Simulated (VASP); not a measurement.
# LiF (C222) in VASP: a series of runs

The runs below take LiF through single point, with PBE.

Program: VASP 6.6.1. These are calculated values, not measurements. Logs are shortened: lines on timing, memory, paths and dates and some standing lists are left out, and cuts for length are marked.

## 1. The cell of the first run

Symmetry: C222, No. 21, orthorhombic system. The conventional cell has a = 2.761 Å, b = 4.783 Å, c = 6.549 Å, α = 90.00°, β = 90.00°, γ = 90.00°. Within 2.3 Å of Li (site symmetry 2) lie 4 F at 1.76 Å. Li (site symmetry 222) has 4 F at 1.76 Å within 2.3 Å. F (site symmetry 2) has 4 Li at 1.76 Å within 2.3 Å. Within 2.3 Å of F (site symmetry 222) lie 4 Li at 1.76 Å.

The cell was generated, and may not be a known phase.

## 2. Single point, PBE

The input, INCAR:

```
SYSTEM = LiF
  PREC = Accurate
  ENCUT = 520
  EDIFF = 1E-7
  ISMEAR = 0
  SIGMA = 0.1
  LREAL = .FALSE.
  LASPH = .TRUE.
  NELM = 60
  ALGO = Normal
  ISIF = 2
  LWAVE = .FALSE.
  LCHARG = .FALSE.
  GGA = PE
  NBANDS = 24
```

The input, KPOINTS:

```
Automatic mesh
0
G
  6 6 4
  0 0 0
```

The input, POSCAR:

```
LiF
1.0
    1.3806627900     -2.3913737500      0.0000000000
    1.3806627900      2.3913737500      0.0000000000
    0.0000000000      0.0000000000      6.5490040700
Li F
3 3
Direct
    0.0000000000      0.5000000000      0.3333336300
    0.5000000000      0.0000000000      0.6666663700
    0.5000000000      0.5000000000      0.0000000000
    0.5000000000      0.0000000000      0.1666663700
    0.0000000000      0.5000000000      0.8333336300
    0.0000000000      0.0000000000      0.5000000000
```

Potentials or basis: VASP PAW PBE potentials, release 64 (Li_sv, F).

The run is started by

```bash
$ cat potpaw_PBE.64/Li_sv/POTCAR potpaw_PBE.64/F/POTCAR > POTCAR
$ mpirun -np 1 vasp_std > vasp.out
```

OUTCAR:

```text
SYSTEM = LiF
   PREC = Accurate
   ENCUT = 520
   EDIFF = 1E-7
   ISMEAR = 0
   LREAL = .FALSE.
   LASPH = .TRUE.
   NELM = 60
   ISIF = 2
   GGA = PE

 ion  position               nearest neighbor table
   1  0.000  0.500  0.333-   6 1.76   6 1.76   4 1.76   4 1.76   2 2.58   2 2.58   3 2.58   3 2.58

   2  0.500  0.000  0.667-   6 1.76   6 1.76   5 1.76   5 1.76   1 2.58   1 2.58   3 2.58   3 2.58

   3  0.500  0.500  0.000-   4 1.76   5 1.76   4 1.76   5 1.76   2 2.58   1 2.58   1 2.58   2 2.58

   4  0.500  0.000  0.167-   3 1.76   3 1.76   1 1.76   1 1.76
   5  0.000  0.500  0.833-   3 1.76   3 1.76   2 1.76   2 1.76
   6  0.000  0.000  0.500-   1 1.76   2 1.76   1 1.76   2 1.76

  LATTYP: Found a hexagonal cell.
 ALAT       =     2.7613218124
 C/A-ratio  =     2.3716917168

  Lattice vectors:

 A1 = (   1.3806627900,  -2.3913737500,   0.0000000000)
 A2 = (   1.3806627900,   2.3913737500,   0.0000000000)
 A3 = (   0.0000000000,   0.0000000000,   6.5490040700)

Analysis of symmetry for initial positions (statically):
=====================================================================
 Subroutine PRICEL returns:
 Original cell was already a primitive cell.

 Routine SETGRP: Setting up the symmetry group for a
 hexagonal supercell.

 Subroutine GETGRP returns: Found  4 space group operations
 (whereof  4 operations were pure point group operations)
 out of a pool of 24 trial point group operations.

The static configuration has the point symmetry D_2 .

Analysis of symmetry for dynamics (positions and initial velocities):
=====================================================================
 Subroutine PRICEL returns:
 Original cell was already a primitive cell.

 Routine SETGRP: Setting up the symmetry group for a
 hexagonal supercell.

 Subroutine GETGRP returns: Found  4 space group operations
 (whereof  4 operations were pure point group operations)
 out of a pool of 24 trial point group operations.

The dynamic configuration has the point symmetry D_2 .

 Subroutine INISYM returns: Found  4 space group operations
 (whereof  4 operations are pure point group operations),
 and found     1 'primitive' translations

----------------------------------------------------------------------------------------

                                     Primitive cell

  volume of cell :      43.2454

  direct lattice vectors                    reciprocal lattice vectors
     1.380662790 -2.391373750  0.000000000     0.362144909 -0.209084841  0.000000000
     1.380662790  2.391373750  0.000000000     0.362144909  0.209084841  0.000000000
     0.000000000  0.000000000  6.549004070     0.000000000  0.000000000  0.152694973

  length of vectors
     2.761321812  2.761321812  6.549004070     0.418169111  0.418169111  0.152694973

  position of ions in fractional coordinates (direct lattice)
     0.000000000  0.500000000  0.333333630
     0.500000000  0.000000000  0.666666370
     0.500000000  0.500000000  0.000000000
     0.500000000  0.000000000  0.166666370
     0.000000000  0.500000000  0.833333630
     0.000000000  0.000000000  0.500000000

  ion indices of the primitive-cell ions
   primitive index   ion index
                 1           1
                 2           2
                 3           3
                 4           4
                 5           5
                 6           6

----------------------------------------------------------------------------------------

 KPOINTS: Automatic mesh

Automatic generation of k-mesh.
 Grid dimensions read from file:
 generate k-points for:    6    6    4

 Generating k-lattice:

  Cartesian coordinates                     Fractional coordinates (reciprocal lattice)
     0.060357485 -0.034847473  0.000000000     0.166666667  0.000000000  0.000000000
     0.060357485  0.034847473  0.000000000     0.000000000  0.166666667  0.000000000
     0.000000000  0.000000000  0.038173743     0.000000000  0.000000000  0.250000000

  Length of vectors
     0.069694852  0.069694852  0.038173743

  Shift w.r.t. Gamma in fractional coordinates (k-lattice)
     0.000000000  0.000000000  0.000000000

 Subroutine IBZKPT returns following result:
 ===========================================

 Found     39 irreducible k-points:

 Following reciprocal coordinates:
            Coordinates               Weight
  0.000000  0.000000  0.000000      1.000000
  0.166667  0.000000  0.000000      4.000000
 -0.166667  0.166667  0.000000      2.000000
  0.333333  0.000000  0.000000      4.000000
 -0.333333  0.333333  0.000000      2.000000
  0.500000  0.000000  0.000000      2.000000
[... 16 lines left out ...]
  0.333333  0.166667  0.250000      8.000000
 -0.166667  0.500000  0.250000      8.000000
 [... further k-points ...]
   k-points           NKPTS =     39   k-points in BZ     NKDIM =     39   number of bands    NBANDS=     24
   number of dos      NEDOS =    301   number of ions     NIONS =      6
   total plane-waves  NPLWV =  28800
   dimension x,y,z NGX =    24 NGY =   24 NGZ =   50
   dimension x,y,z NGXF=    48 NGYF=   48 NGZF=  100
   ions per type =               3   3
   NGX,Y,Z   is equivalent  to a cutoff of  14.45, 14.45, 12.69 a.u.
   NGXF,Y,Z  is equivalent  to a cutoff of  28.90, 28.90, 25.38 a.u.
 SYSTEM =  LiF
   PREC   = accura    normal or accurate (medium, high low for compatibility)
   ISTART =      0    job   : 0-new  1-cont  2-samecut
   ICHARG =      2    charge: 1-file 2-atom 10-const
   ISPIN  =      1    spin polarized calculation?
   LNONCOLLINEAR =      F non collinear calculations
   LSORBIT =      F    spin-orbit coupling
   LASPH  =      T    aspherical Exc in radial PAW
   ENCUT  =  520.0 eV  38.22 Ry    6.18 a.u.   5.13  5.13 12.18*2*pi/ulx,y,z
   NELM   =     60;   NELMIN=  2; NELMDL= -5     # of ELM steps
   EDIFF  = 0.1E-06   stopping-criterion for ELM
   LREAL  =      F    real-space projection
   EDIFFG = 0.1E-05   stopping-criterion for IOM
   NSW    =      0    number of steps for IOM
   IBRION =     -1    ionic relax: 0-MD 1-quasi-New 2-CG
   NFREE  =      0    steps in history (QN), initial steepest desc. (CG)
   ISIF   =      2    stress and relaxation
   ISYM   =      2    0-nonsym 1-usesym 2-fastsym
   POTIM  = 0.5000    time-step for ionic-motion
   TEBEG  =    0.0;   TEEND  =   0.0 temperature during run
   PSTRESS=    0.0 pullay stress
   NELECT =      30.0000    total number of electrons
   NUPDOWN=      -1.0000    fix difference up-down
   EMIN   =  10.00;   EMAX   =-10.00  energy-range for DOS
   EFERMI =   0.00;   METHOD = LEGACY
   ISMEAR =     0;   SIGMA  =   0.10  broadening in eV -4-tet -1-fermi 0-gaus
   EFERMI_NEDOS =   21; number of points for ismear=-14 and -15
   IALGO  =     38    algorithm
   IMIX   =      4    mixing-type and parameters
     AMIX     =   0.40;   BMIX     =  1.00
     AMIX_MAG =   1.60;   BMIX_MAG =  1.00
  volume/ion in A,a.u.               =       7.21        48.64
  Fermi-wavevector in a.u.,A,eV,Ry     =   1.449223  2.738634 28.575589  2.100247
  Thomas-Fermi vector in A             =   2.566974
   LORBIT       =      0    0 simple, 1 ext, 2 COOP (PROOUT), +10 PAW based schemes
   GGA     = PE    functional components
   LHFCALC =     F    Hartree Fock is set to
   AEXX    =    0.0000 exact exchange contribution
   IVDW    =     0    specifies the selected vdW correction
   LEPSILON=     F    determine dielectric tensor
   LRPA    =     F    only Hartree local field effects (RPA)
 non-spin polarized calculation
 Gauss-broadening in eV      SIGMA  =   0.10
  energy-cutoff  :      520.00
  volume of cell :       43.25
 maximum number of plane-waves:      1182
 NGX is ok and might be reduce to    24

 number of electron      30.0000020 magnetization

 Free energy of the ion-electron system (eV)
  ---------------------------------------------------
  ext. energy  EPLUGINS =         0.00000000
  ---------------------------------------------------
  free energy    TOTEN  =       -27.61700007 eV

  energy without entropy =      -27.61700007  energy(sigma->0) =      -27.61700007

 E-fermi :   0.4782     XC(G=0): -10.4856

 val. band max:       -0.1207981116   @ k =   0.0000   0.0000   0.5000
 cond. band min:       9.6141171702   @ k =   0.0000   0.0000   0.0000
 fundamental gap:      9.7349152818
 Fermi energy:         0.4781871887

 k-point     1 :       0.0000    0.0000    0.0000
  band No.  band energies     occupation
      1     -40.7660      2.00000
      2     -40.6662      2.00000
      3     -40.6573      2.00000
      4     -20.5357      2.00000
      5     -20.1935      2.00000
      6     -20.1870      2.00000
[... 16 lines left out ...]
     23      22.6409      0.00000
     24      24.0940      0.00000

 k-point     2 :       0.1667    0.0000    0.0000
  band No.  band energies     occupation
      1     -40.7421      2.00000
      2     -40.6551      2.00000
      3     -40.6457      2.00000
      4     -20.4527      2.00000
      5     -20.1232      2.00000
      6     -20.0807      2.00000
[... 16 lines left out ...]
     23      20.7552      0.00000
     24      22.5980      0.00000

 k-point     3 :      -0.1667    0.1667    0.0000
  band No.  band energies     occupation
      1     -40.7416      2.00000
      2     -40.6551      2.00000
      3     -40.6462      2.00000
      4     -20.4516      2.00000
      5     -20.1287      2.00000
      6     -20.0763      2.00000
[... 16 lines left out ...]
     23      20.4467      0.00000
     24      23.3157      0.00000
[... 514 lines left out ...]
 k-point    23 :       0.3333    0.1667    0.2500
  band No.  band energies     occupation
      1     -40.6613      2.00000
      2     -40.6303      2.00000
      3     -40.6116      2.00000
      4     -20.1492      2.00000
      5     -19.9528      2.00000
      6     -19.7291      2.00000
[... 16 lines left out ...]
     23      19.2944      0.00000
     24      20.6540      0.00000

 k-point    24 :      -0.1667    0.5000    0.2500
  band No.  band energies     occupation
      1     -40.6579      2.00000
      2     -40.6356      2.00000
      3     -40.6096      2.00000
      4     -20.1627      2.00000
      5     -19.9217      2.00000
      6     -19.7469      2.00000
[... 16 lines left out ...]
     23      19.4682      0.00000
     24      20.8501      0.00000

 [... further k-points ...]
[... 5 lines left out ...]
  --------------------------------------------------------------------------------------
  -------------------------------------------------------------------------------------
  Total        6.2180682      6.2617776      9.6568625      0.0000000      0.0000000      0.0000000
  in kB      230.3698977    231.9892645    357.7719551      0.0000000      0.0000000      0.0000000
  external PRESSURE =     273.3770391 kB  Pullay stress =       0.0000000 kB

 VOLUME and BASIS-vectors are now :
 -----------------------------------------------------------------------------
  energy-cutoff  :      520.00
  volume of cell :       43.25
      direct lattice vectors                 reciprocal lattice vectors
     1.380662790 -2.391373750  0.000000000     0.362144909 -0.209084841  0.000000000
     1.380662790  2.391373750  0.000000000     0.362144909  0.209084841  0.000000000
     0.000000000  0.000000000  6.549004070     0.000000000  0.000000000  0.152694973

 POSITION                                       TOTAL-FORCE (eV/Angst)
 -----------------------------------------------------------------------------------
      0.69033      1.19569      2.18300        -0.000000     -0.000000      0.000598
      0.69033     -1.19569      4.36600         0.000000      0.000000     -0.000598
      1.38066      0.00000      0.00000         0.000000     -0.000000      0.000000
      0.69033     -1.19569      1.09150        -0.000000      0.000000     -0.000012
      0.69033      1.19569      5.45751         0.000000      0.000000      0.000012
      0.00000      0.00000      3.27450         0.000000      0.000000      0.000000
 -----------------------------------------------------------------------------------
    total drift:                               -0.000000      0.000001     -0.000000

  FREE ENERGIE OF THE ION-ELECTRON SYSTEM (eV)
  ---------------------------------------------------
  free  energy   TOTEN  =       -27.6170000731 eV

  energy  without entropy=      -27.6170000731  energy(sigma->0) =      -27.61700007
```

It took 51 s on 1 thread of Intel Xeon Platinum 8259CL at 2.50GHz (Skylake/Cascade Lake), shared host; peak memory 0.18 GiB.

What came out:

```yaml
Free_energy: -27.6170 eV
Band_gap_on_the_k_mesh: 9.73 eV (least direct gap 9.81 eV)
```

Caveat: the k points lie up to 0.44 Å⁻¹ apart; the cutoff is under 1.25 times the usual one of these potentials, so pressure, stress and relaxed cells hold a basis-set (Pulay) error. A k mesh can miss the band edges.

## 3. Single point, PBE

This run uses another cell than the first one, of 9.31 Å³/atom.

The input, INCAR:

```
SYSTEM = LiF
  PREC = Accurate
  ENCUT = 520
  EDIFF = 1E-7
  ISMEAR = 0
  SIGMA = 0.1
  LREAL = .False.
  LASPH = .True.
  NELM = 80
  ALGO = Normal
  ISIF = 2
  LWAVE = .False.
  LCHARG = .True.
  GGA = PE
  LELF = .True.
  LVHAR = .True.
  NBANDS = 24
```

The input, KPOINTS:

```
Automatic mesh
0
Gamma
  6 6 4
  0 0 0
```

The input, POSCAR:

```
LiF
1.0
    1.4798606743     -2.5663916066      0.0000000000
    1.4798606743      2.5663916066      0.0000000000
    0.0000000000      0.0000000000      7.3556475379
Li F
3 3
Direct
    0.0000000000      0.5000000000      0.3333705537
    0.5000000000      0.0000000000      0.6666294463
    0.5000000000      0.5000000000      0.0000000000
    0.5000000000      0.0000000000      0.1666548980
    0.0000000000      0.5000000000      0.8333451020
    0.0000000000      0.0000000000      0.5000000000
```

Potentials or basis: VASP PAW PBE potentials, release 64 (Li_sv, F).

The run is started by

```bash
$ cat potpaw_PBE.64/Li_sv/POTCAR potpaw_PBE.64/F/POTCAR > POTCAR
$ mpirun -np 1 vasp_std > vasp.out
```

Wall time 51 s (1 thread of Intel Xeon Platinum 8259CL at 2.50GHz (Skylake/Cascade Lake), shared host); peak memory 0.19 GiB.

Results (log left out):

```
Free energy            : -28.5608 eV
Band gap on the k mesh : 7.77 eV (least direct gap 7.80 eV)
```

Levels at points of the mesh, in eV from the valence-band top:
| k point | band 13 | band 14 | band 15 | band 16 | band 17 | band 18 |
| --- | --- | --- | --- | --- | --- | --- |
| (0.00, 0.00, 0.00) | -0.15 | -0.08 | -0.03 | 7.77 | 9.75 | 9.76 |
| (0.50, 0.00, 0.00) | -0.73 | -0.49 | -0.34 | 10.70 | 10.97 | 12.92 |
| (0.50, 0.50, 0.00) | -0.78 | -0.43 | -0.23 | 10.19 | 12.08 | 12.50 |
| (0.00, 0.00, 0.50) | -0.20 | -0.08 | 0.00 | 8.47 | 8.50 | 10.34 |
| (0.50, 0.00, 0.50) | -0.66 | -0.47 | -0.33 | 10.64 | 10.98 | 13.00 |
| (0.50, 0.50, 0.50) | -0.59 | -0.50 | -0.38 | 10.20 | 12.06 | 12.53 |

Caveat: the cutoff is under 1.25 times the usual one of these potentials, so pressure, stress and relaxed cells hold a basis-set (Pulay) error.
